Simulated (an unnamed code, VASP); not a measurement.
# CaO in VASP and in the unnamed code

```
Ca O
1.0
     3.93210    0.00000    0.00000
    -1.96605    3.40530    0.00000
     0.00000    0.00000    4.92839
Ca O
2 2
Direct
  0.33333 0.66667 0.75000
  0.66667 0.33333 0.25000
  0.33333 0.66667 0.25000
  0.66667 0.33333 0.75000
```

Change from the starting cell: strain -0.015 along x and y, +0.030 along z, atoms carried along.

Alike in both runs: task single point; functional PBE; k mesh 9 × 9 × 6; occupations gaussian, width 0.05 eV; no spin polarisation.

|  | VASP | unnamed code |
| --- | --- | --- |
| version | VASP 6.6.1 | unnamed code |
| potentials or method | VASP PAW PBE potentials, release 64 (Ca_sv, O) | scalar-relativistic, plane waves, PAW |
| plane-wave cutoff (eV) | 520 | 420 |
| valence electrons in the cell | 32 | 32 |

|  | VASP | unnamed code | unnamed code less VASP |
| --- | --- | --- | --- |
| gap on the k mesh at the Fermi level (eV) | 3.27 | 3.28 | +0.012 |
| least direct gap on the mesh (eV) | 3.27 | 3.28 | +0.012 |
| pressure (GPa) | 1.6 | 1.1 | -0.49 |
| traceless stress, the component that is largest in VASP (GPa) | -3.51 | -3.36 | +0.144 |
